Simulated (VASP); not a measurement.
Write the native input for VASP 6.6.1 that does the following.

- Task: single point
- Functional: PBE
- Potentials or basis: VASP PAW PBE potentials, release 64 (O, Co, Pd)
- Cutoff: 520 eV
- k mesh: 11 × 11 × 1
- Occupations: fermi-dirac, width 0.05 eV
- Spin: no spin polarisation
- Dipole correction: yes
- Further INCAR settings: ALGO = Normal; EDIFF = 1e-06; NBANDS = 35

The structure of Co2PdO4 lies in POSCAR:

```
Co2PdO4
1.0
    2.8449990154      0.0000000000      0.0000000000
   -1.4224995077      2.4638414211      0.0000000000
    0.0000000000      0.0000000000     22.9095160000
O Co Pd
4 2 1
Direct
    0.0000000000      0.0000000000      0.3273748778
    0.6666666667      0.3333333333      0.4124712194
    0.6666666667      0.3333333333      0.5875287806
    0.3333333333      0.6666666667      0.6726251222
    0.3333333333      0.6666666667      0.3699230486
    0.0000000000      0.0000000000      0.6300769514
    0.6666666667      0.3333333333      0.5000000000
```

These files were run (other wordings do the same):

INCAR

```
PREC     = Accurate       # precision mode
ENCUT    = 520            # plane-wave cutoff, eV
EDIFF    = 1E-6           # SCF threshold, eV
ISMEAR   = -1             # smearing method
SIGMA    = 0.05           # smearing width, eV
LREAL    = F              # projectors in reciprocal space
LASPH    = T              # aspherical terms in the spheres
NELM     = 100            # most SCF steps
ALGO     = Normal         # electronic algorithm
ISIF     = 2              # what is computed and relaxed
LWAVE    = F              # write WAVECAR
LCHARG   = F              # write CHGCAR
LDIPOL   = T            
IDIPOL   = 3            
DIPOL    = 0.5 0.5 0.500
GGA      = PE             # functional
NBANDS   = 35             # bands
```

KPOINTS

```
regular mesh
0
Gamma
  11 11 1
```

Potentials or basis: VASP PAW PBE potentials, release 64 (O, Co, Pd).

The run is started by

```bash
$ cat potpaw_PBE.64/O/POTCAR potpaw_PBE.64/Co/POTCAR potpaw_PBE.64/Pd/POTCAR > POTCAR
$ mpirun -np 1 vasp_std > vasp.out
```

Results of the run:

- Largest force: 1.409 eV/Å
- Band gap on the k mesh: zero (bands 26 and 27 overlap by 0.09 eV)

Caveat: the run has no spin polarisation; semilocal functionals often make such compounds metallic where correlation or magnetic order opens a gap, which also shifts bond lengths.

Run time: 100 s on 1 thread of Intel(R) Xeon(R) 6975P-C (Granite Rapids) (shared host), peak memory 0.35 GiB.
